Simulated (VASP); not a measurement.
Crystal: BiB2As.

```
CELL_PARAMETERS angstrom
1.81775 1.04948 5.91802
-1.81775 1.04948 5.91802
0.00000 -2.09896 5.91802
ATOMIC_POSITIONS crystal
As 0.00176 0.00176 0.00176
Bi 0.49915 0.49915 0.49915
B 0.63268 0.63268 0.63268
B 0.11642 0.11642 0.11642
```

This cell differs from its parent crystal: uniaxial z strain -0.8%.

Base run:

| Property | Result |
| --- | --- |
| Program | VASP 6.6.1 |
| Functional | r2SCAN |
| Potentials or basis | VASP PAW PBE potentials, release 64 (As, Bi_d, B) |
| Cutoff | 550 eV |
| k mesh | 8 × 8 × 8 |
| Occupations | gaussian, width 0.01 eV |
| Spin | no spin polarisation |

Its results: band gap on the k mesh 0.50 eV (least direct gap 0.65 eV); pressure 0.8 GPa; largest force 0.018 eV/Å.

Problem. The run is repeated on the same cell with these changes: functional from r2SCAN to PBE; cutoff from 550 eV to 500 eV; occupations from gaussian, width 0.01 eV to fermi-dirac, width 0.02 eV. What comes out?

Solution. Band gap on the k mesh 0.39 eV (least direct gap 0.54 eV); pressure 2.6 GPa; largest force 0.111 eV/Å.

Caveats: spin-orbit coupling is left out, which moves the levels of the heavy elements; the PAW data sets were made with another functional, which shifts forces and pressure a little (at least some runs).

A k mesh can miss the band edges.

Wall time of the runs with 4 atoms in the input: PBE single point, 5.3 min; r2SCAN single point, 17 min. They ran on one MPI rank of Intel Xeon 8481C. Launch command: `mpirun -np 1 vasp_std > vasp.out`. The times give a sense of scale, and aren't a controlled comparison. The hosts were shared, so the times are rough.
